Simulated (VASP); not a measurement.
# CaS (Oldhamite) in VASP: notebook

The runs below take CaS (Oldhamite) through single point, with LDA.

All numbers are computed with VASP 6.6.1; they aren't measurements. Logs are shortened: lines on timing, memory, paths and dates and some standing lists are left out, and cuts for length are marked.

### Step 1. The cell of the first run

It takes space group R-3m (No. 166, trigonal). The conventional cell has a = 3.925 Å, b = 3.925 Å, c = 9.686 Å, α = 90.00°, β = 90.00°, γ = 120.00°. Within 3.7 Å of Ca (site symmetry -3m) lie 6 S at 2.78 Å. Within 3.7 Å of S (site symmetry -3m) lie 6 Ca at 2.78 Å.

### Step 2. Single point, LDA (equal xy, yz and zx engineering shears of +0.5 %)

INCAR

```
SYSTEM = CaS
ALGO = Normal
EDIFF = 1E-6
ENCUT = 500
GGA = CA
GGA_COMPAT = .FALSE.
ISIF = 2
ISMEAR = 0
LASPH = .TRUE.
LCHARG = .FALSE.
LREAL = .FALSE.
LWAVE = .FALSE.
NBANDS = 15
NELM = 120
PREC = Accurate
SIGMA = 0.01
```

KPOINTS

```
k-points
0
G
  6 6 6
  0 0 0
```

POSCAR

```
CaS
1.0
    0.0139110815      2.7891718482      2.7891718482
    2.7891718482      0.0139110815      2.7891718482
    2.7891718482      2.7891718482      0.0139110815
Ca S
1 1
Direct
    0.0000000000      0.0000000000      0.0000000000
    0.5000000000      0.5000000000      0.5000000000
```

Potentials or basis: VASP PAW LDA potentials, release 64 (Ca_sv, S).

Command:

```console
$ cat potpaw_LDA.64/Ca_sv/POTCAR potpaw_LDA.64/S/POTCAR > POTCAR
$ mpirun -np 1 vasp_std > vasp.out
```

OUTCAR:

```text
SYSTEM = CaS
   EDIFF = 1E-6
   ENCUT = 500
   GGA = CA
   ISIF = 2
   ISMEAR = 0
   LASPH = .TRUE.
   LREAL = .FALSE.
   NELM = 120
   PREC = Accurate

 ion  position               nearest neighbor table
   1  0.000  0.000  0.000-   2 2.78   2 2.78   2 2.78   2 2.78   2 2.78   2 2.78
   2  0.500  0.500  0.500-   1 2.78   1 2.78   1 2.78   1 2.78   1 2.78   1 2.78

  LATTYP: Found a trigonal (rhomboedric) cell.
 ALAT       =     3.9445091857
 COS(alpha) =     0.5049812503

  Lattice vectors:

 A1 = (   0.0139110815,   2.7891718482,   2.7891718482)
 A2 = (   2.7891718482,   0.0139110815,   2.7891718482)
 A3 = (   2.7891718482,   2.7891718482,   0.0139110815)

Analysis of symmetry for initial positions (statically):
=====================================================================
 Subroutine PRICEL returns:
 Original cell was already a primitive cell.

 Routine SETGRP: Setting up the symmetry group for a
 trigonal (rhombohedral) supercell.

 Subroutine GETGRP returns: Found 12 space group operations
 (whereof 12 operations were pure point group operations)
 out of a pool of 12 trial point group operations.

The static configuration has the point symmetry D_3d.

Analysis of symmetry for dynamics (positions and initial velocities):
=====================================================================
 Subroutine PRICEL returns:
 Original cell was already a primitive cell.

 Routine SETGRP: Setting up the symmetry group for a
 trigonal (rhombohedral) supercell.

 Subroutine GETGRP returns: Found 12 space group operations
 (whereof 12 operations were pure point group operations)
 out of a pool of 12 trial point group operations.

The dynamic configuration has the point symmetry D_3d.

 Subroutine INISYM returns: Found 12 space group operations
 (whereof 12 operations are pure point group operations),
 and found     1 'primitive' translations

----------------------------------------------------------------------------------------

                                     Primitive cell

  volume of cell :      43.0720

  direct lattice vectors                    reciprocal lattice vectors
     0.013911082  2.789171848  2.789171848    -0.180611418  0.179715083  0.179715083
     2.789171848  0.013911082  2.789171848     0.179715083 -0.180611418  0.179715083
     2.789171848  2.789171848  0.013911082     0.179715083  0.179715083 -0.180611418

  length of vectors
[... 87 lines left out ...]
   NFREE  =      0    steps in history (QN), initial steepest desc. (CG)
   ISIF   =      2    stress and relaxation
   ISYM   =      2    0-nonsym 1-usesym 2-fastsym
   POTIM  = 0.5000    time-step for ionic-motion
   TEBEG  =    0.0;   TEEND  =   0.0 temperature during run
   PSTRESS=    0.0 pullay stress
   NELECT =      16.0000    total number of electrons
   NUPDOWN=      -1.0000    fix difference up-down
   EMIN   =  10.00;   EMAX   =-10.00  energy-range for DOS
   EFERMI =   0.00;   METHOD = LEGACY
   ISMEAR =     0;   SIGMA  =   0.01  broadening in eV -4-tet -1-fermi 0-gaus
   EFERMI_NEDOS =   21; number of points for ismear=-14 and -15
   IALGO  =     38    algorithm
   IMIX   =      4    mixing-type and parameters
     AMIX     =   0.40;   BMIX     =  1.00
     AMIX_MAG =   1.60;   BMIX_MAG =  1.00
  volume/ion in A,a.u.               =      21.54       145.33
  Fermi-wavevector in a.u.,A,eV,Ry     =   1.176838  2.223901 18.843354  1.384947
  Thomas-Fermi vector in A             =   2.313195
   LORBIT       =      0    0 simple, 1 ext, 2 COOP (PROOUT), +10 PAW based schemes
   GGA     = CA    functional components
   LHFCALC =     F    Hartree Fock is set to
   AEXX    =    0.0000 exact exchange contribution
   IVDW    =     0    specifies the selected vdW correction
   LEPSILON=     F    determine dielectric tensor
   LRPA    =     F    only Hartree local field effects (RPA)
 non-spin polarized calculation
 Gauss-broadening in eV      SIGMA  =   0.01
  energy-cutoff  :      500.00
  volume of cell :       43.07
 maximum number of plane-waves:      1109
 NGX is ok and might be reduce to    30
   NGX = 15   NGY = 15   NGZ = 15

 number of electron      15.9999998 magnetization

 Free energy of the ion-electron system (eV)
  ---------------------------------------------------
  ext. energy  EPLUGINS =         0.00000000
  ---------------------------------------------------
  free energy    TOTEN  =       -11.43214720 eV

  energy without entropy =      -11.43214720  energy(sigma->0) =      -11.43214720

 E-fermi :   3.2204     XC(G=0):  -9.9975

 val. band max:        3.0959141673   @ k =   0.0000   0.0000   0.0000
 cond. band min:       5.0435505293   @ k =   0.5000   0.5000  -0.0000
 fundamental gap:      1.9476363620
 Fermi energy:         3.2203526088

 k-point     1 :       0.0000    0.0000    0.0000
  band No.  band energies     occupation
      1     -35.4343      2.00000
      2     -16.7209      2.00000
      3     -16.7209      2.00000
      4     -16.7206      2.00000
      5      -8.4511      2.00000
      6       3.0557      2.00000
      7       3.0959      2.00000
      8       3.0959      2.00000
      9       6.9681      0.00000
     10       7.0357      0.00000
     11       7.0357      0.00000
     12       7.4190      0.00000
     13       7.7204      0.00000
     14       7.7204      0.00000
[... 401 lines left out ...]
      2     -16.8701      2.00000
      3     -16.8165      2.00000
      4     -16.8022      2.00000
      5      -7.6157      2.00000
      6       0.8408      2.00000
      7       1.5188      2.00000
      8       1.5422      2.00000
      9       6.5224      0.00000
     10       8.9830      0.00000
     11       9.0175      0.00000
     12       9.7587      0.00000
     13       9.9818      0.00000
     14      11.1994      0.00000
     15      13.3418      0.00000

 [... further k-points ...]
[... 5 lines left out ...]
  --------------------------------------------------------------------------------------
  -------------------------------------------------------------------------------------
  Total        0.0691221      0.0691221      0.0691221     -0.0475522     -0.0475522     -0.0475522
  in kB        2.5711825      2.5711825      2.5711825     -1.7688333     -1.7688333     -1.7688333
  external PRESSURE =       2.5711825 kB  Pullay stress =       0.0000000 kB

 VOLUME and BASIS-vectors are now :
 -----------------------------------------------------------------------------
  energy-cutoff  :      500.00
  volume of cell :       43.07
      direct lattice vectors                 reciprocal lattice vectors
     0.013911082  2.789171848  2.789171848    -0.180611418  0.179715083  0.179715083
     2.789171848  0.013911082  2.789171848     0.179715083 -0.180611418  0.179715083
     2.789171848  2.789171848  0.013911082     0.179715083  0.179715083 -0.180611418

 POSITION                                       TOTAL-FORCE (eV/Angst)
 -----------------------------------------------------------------------------------
      0.00000      0.00000      0.00000         0.000000      0.000000      0.000000
      2.79613      2.79613      2.79613        -0.000000     -0.000000     -0.000000
 -----------------------------------------------------------------------------------
    total drift:                               -0.000000      0.000000      0.000000

  FREE ENERGIE OF THE ION-ELECTRON SYSTEM (eV)
  ---------------------------------------------------
  free  energy   TOTEN  =       -11.4321471954 eV

  energy  without entropy=      -11.4321471954  energy(sigma->0) =      -11.43214720
```

It took 34 s on 1 thread of Intel Xeon 8259CL, shared host; peak memory 0.16 GiB.

What came out:

| Item | Value |
| --- | --- |
| Free energy | -11.4321 eV |
| Pressure | 0.3 GPa |
| Band gap on the k mesh | 1.95 eV, indirect (least direct gap 2.81 eV) |

Stress tensor (GPa, compression positive):
```
 0.26 -0.18 -0.18
-0.18  0.26 -0.18
-0.18 -0.18  0.26
```

Caveat: the cell differs from its parent crystal (equal xy, yz and zx engineering shears of +0.5 %). A k mesh can miss the band edges.

### Step 3. Single point, LDA (atom 1 moved by [0.01, 0.01, 0.01] A)

INCAR

```
SYSTEM = CaS
PREC     = Accurate       ! precision mode
ENCUT    = 500            ! plane-wave cutoff, eV
EDIFF    = 1E-6           ! SCF threshold, eV
ISMEAR   = 0              ! smearing method
SIGMA    = 0.01           ! smearing width, eV
LREAL    = .False.        ! projectors in reciprocal space
LASPH    = .True.         ! aspherical terms in the spheres
NELM     = 120            ! most SCF steps
ALGO     = Normal         ! electronic algorithm
ISIF     = 2              ! what is computed and relaxed
LWAVE    = .False.        ! write WAVECAR
LCHARG   = .False.        ! write CHGCAR
NBANDS   = 15             ! bands
GGA_COMPAT= .False.
```

KPOINTS

```
Automatic mesh
0
Gamma
  6 6 6
  0 0 0
```

POSCAR

```
CaS
1.0
    0.0000000000      2.7822163075      2.7822163075
    2.7822163075      0.0000000000      2.7822163075
    2.7822163075      2.7822163075      0.0000000000
Ca S
1 1
Direct
    0.0017971284      0.0017971284      0.0017971284
    0.5000000000      0.5000000000      0.5000000000
```

Potentials or basis: VASP PAW LDA potentials, release 64 (Ca_sv, S).

Command:

```console
$ cat potpaw_LDA.64/Ca_sv/POTCAR potpaw_LDA.64/S/POTCAR > POTCAR
$ mpirun -np 1 vasp_std > vasp.out
```

OUTCAR:

```text
SYSTEM = CaS
   PREC = Accurate
   ENCUT = 500
   EDIFF = 1E-6
   ISMEAR = 0
   LREAL = .False.
   LASPH = .True.
   NELM = 120
   ISIF = 2

 ion  position               nearest neighbor table
   1  0.002  0.002  0.002-   2 2.77   2 2.77   2 2.77   2 2.79   2 2.79   2 2.79
   2  0.500  0.500  0.500-   1 2.77   1 2.77   1 2.77   1 2.79   1 2.79   1 2.79

  LATTYP: Found a face centered cubic cell.
 ALAT       =     5.5644326150

  Lattice vectors:

 A1 = (   0.0000000000,   2.7822163075,   2.7822163075)
 A2 = (   2.7822163075,   0.0000000000,   2.7822163075)
 A3 = (   2.7822163075,   2.7822163075,   0.0000000000)

[... 611 lines left out ...]
     14      11.3421      0.00000
     15      12.9888      0.00000

 [... further k-points ...]
[... 5 lines left out ...]
  --------------------------------------------------------------------------------------
  -------------------------------------------------------------------------------------
  Total        0.0712613      0.0712613      0.0712613     -0.0006289     -0.0006289     -0.0006289
  in kB        2.6507076      2.6507076      2.6507076     -0.0233923     -0.0233923     -0.0233923
  external PRESSURE =       2.6507076 kB  Pullay stress =       0.0000000 kB

 VOLUME and BASIS-vectors are now :
 -----------------------------------------------------------------------------
  energy-cutoff  :      500.00
  volume of cell :       43.07
      direct lattice vectors                 reciprocal lattice vectors
     0.000000000  2.782216308  2.782216308    -0.179712842  0.179712842  0.179712842
     2.782216308  0.000000000  2.782216308     0.179712842 -0.179712842  0.179712842
     2.782216308  2.782216308  0.000000000     0.179712842  0.179712842 -0.179712842

 POSITION                                       TOTAL-FORCE (eV/Angst)
 -----------------------------------------------------------------------------------
      0.01000      0.01000      0.01000        -0.038960     -0.038960     -0.038960
      2.78222      2.78222      2.78222         0.038960      0.038960      0.038960
 -----------------------------------------------------------------------------------
    total drift:                                0.000060      0.000060      0.000060

  FREE ENERGIE OF THE ION-ELECTRON SYSTEM (eV)
  ---------------------------------------------------
  free  energy   TOTEN  =       -11.4319251716 eV

  energy  without entropy=      -11.4319251716  energy(sigma->0) =      -11.43192517
```

OSZICAR:

```text
N       E                     dE             d eps       ncg     rms          rms(c)
DAV:   1     0.108615775088E+03    0.10862E+03   -0.74894E+03   960   0.981E+02
DAV:   2    -0.702705150526E+01   -0.11564E+03   -0.10900E+03  1170   0.252E+02
DAV:   3    -0.115219318259E+02   -0.44949E+01   -0.44507E+01  1262   0.482E+01
DAV:   4    -0.117248085674E+02   -0.20288E+00   -0.20269E+00  1406   0.879E+00
DAV:   5    -0.117261203207E+02   -0.13118E-02   -0.13117E-02  1262   0.826E-01    0.526E+00
DAV:   6    -0.114673724180E+02    0.25875E+00   -0.34692E-01  1205   0.314E+00    0.346E+00
DAV:   7    -0.114353595910E+02    0.32013E-01   -0.81924E-02  1230   0.192E+00    0.167E+00
DAV:   8    -0.114321602268E+02    0.31994E-02   -0.12019E-02  1212   0.992E-01    0.256E-01
DAV:   9    -0.114318930106E+02    0.26722E-03   -0.81117E-04  1150   0.299E-01    0.648E-02
DAV:  10    -0.114319217052E+02   -0.28695E-04   -0.13723E-04  1459   0.859E-02    0.187E-02
DAV:  11    -0.114319251607E+02   -0.34555E-05   -0.10225E-05  1135   0.314E-02    0.582E-03
DAV:  12    -0.114319251716E+02   -0.10885E-07   -0.22752E-07   809   0.390E-03
   1 F= -.11431925E+02 E0= -.11431925E+02  d E =-.223444E-86
```

stdout:

```text
POSCAR found type information on POSCAR CaS
 POSCAR found :  2 types and       2 ions
 scaLAPACK will be used
 LDA part: xc-table for (Slater(with rela. corr.)+CA(PZ))
 , standard interpolation
 POSCAR, INCAR and KPOINTS ok, starting setup
 FFT: planning ... GRIDC
 FFT: planning ... GRID_SOFT
 FFT: planning ... GRID
 WAVECAR not read
 entering main loop
```

It took 38 s on 1 thread of Intel Xeon 8259CL, shared host; peak memory 0.16 GiB.

What came out:

| Property | Result |
| --- | --- |
| Free energy | -11.4319 eV |
| Pressure | 0.3 GPa |
| Largest force | 0.067 eV/Å |
| Band gap on the k mesh | 1.96 eV, indirect (least direct gap 2.83 eV) |

Forces on the atoms (eV/Å):
```
Ca  -0.039 -0.039 -0.039
S    0.039  0.039  0.039
```

Caveat: the cell differs from its parent crystal (atom 1 moved by [0.01, 0.01, 0.01] A). A k mesh can miss the band edges.
